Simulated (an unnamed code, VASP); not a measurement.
AgI: VASP beside the unnamed code

File INCAR:

```
SYSTEM = AgI
  ALGO = Normal
  EDIFF = 1E-6
  ENCUT = 500
  GGA = PE
  GGA_COMPAT = .False.
  ISIF = 2
  ISMEAR = 0
  LASPH = .True.
  LCHARG = .True.
  LMAXMIX = 4
  LORBIT = 11
  LORBMOM = .True.
  LREAL = .False.
  LSORBIT = .True.
  LVHAR = .True.
  LWAVE = .False.
  MAGMOM = 0 0 0 0 0 0
  NBANDS = 30
  NELM = 200
  PREC = Accurate
  SIGMA = 0.02
```

Contents of KPOINTS:

```
k-points
0
Gamma
  8 8 8
  0 0 0
```

POSCAR

```
AgI
1.0
    0.0000000000      3.3155353130      3.3155353130
    3.3155353130      0.0000000000      3.3155353130
    3.3155353130      3.3155353130      0.0000000000
Ag I
1 1
Direct
    0.0000000000      0.0000000000      0.0000000000
    0.2500000000      0.2500000000      0.2500000000
```

Input for the unnamed code:

```yaml
crystal:
  lattice:
    - [0.0, 3.315535313, 3.315535313]
    - [3.315535313, 0.0, 3.315535313]
    - [3.315535313, 3.315535313, 0.0]
  atoms:
    - { symbol: Ag, position: [0.0, 0.0, 0.0] }
    - { symbol: I, position: [0.25, 0.25, 0.25] }
basis:
  ecutwfc: 420
kpoints:
  mp_grid: { grid: [8, 8, 8] }
  band_path:
    path:
      - [[0.0, 0.0, 0.0], [-0.5, -0.5, 0.0], [-0.375, -0.375, 0.25]]
      - [[-0.375, 0.0, 0.375], [0.0, 0.0, 0.0], [0.0, 0.0, 0.5], [-0.5, -0.25, 0.25], [-0.5, -0.5, 0.0]]
    npoints: 10
hamiltonian:
  xc: pbe
scf:
  occupations: { method: gaussian, width: 0.02 }
output:
  forces: true
  stress: true
  eigenvalues: true
  populations: true
  dos: { projected: true, de: 0.02 }
  bader: false
  write_density: true
  write_potential: true
  elf: true
  volumetric_format: npy
magnetization:
  noncollinear: true
  spin_orbit: true
```

Alike in both runs: task single point; functional PBE; k mesh 8 × 8 × 8; occupations gaussian, width 0.02 eV; non-collinear spin, spin-orbit coupling.

|  | VASP | unnamed code |
| --- | --- | --- |
| version | VASP 6.6.1 | unnamed code |
| potentials or method | VASP PAW PBE potentials, release 64 (Ag, I) | plane waves, PAW |
| plane-wave cutoff (eV) | 500 | 420 |
| valence electrons in the cell | 18 | 36 |

The unnamed code gave:

```
pressure (GPa) : 0.0
```

Q: What did VASP give for the same quantities?

A: Pressure (GPa): -0.1.

VASP's potentials hold 18 valence electrons a cell and the unnamed code's 36, so a difference there can come from the potentials and not from the codes.

Run times:

- unnamed code: 74 s of wall time on 1 thread of an Arm Neoverse V1, started by `dft run input.yaml --threads 1 --pin off --max-ram 2560MiB --backend cpu --events-out ev --progress --plain --runs-dir out`.

Each time is that of a single run on a host shared with other jobs, which can slow it. A run may also have computed things that aren't shown. The unnamed code was a development build.
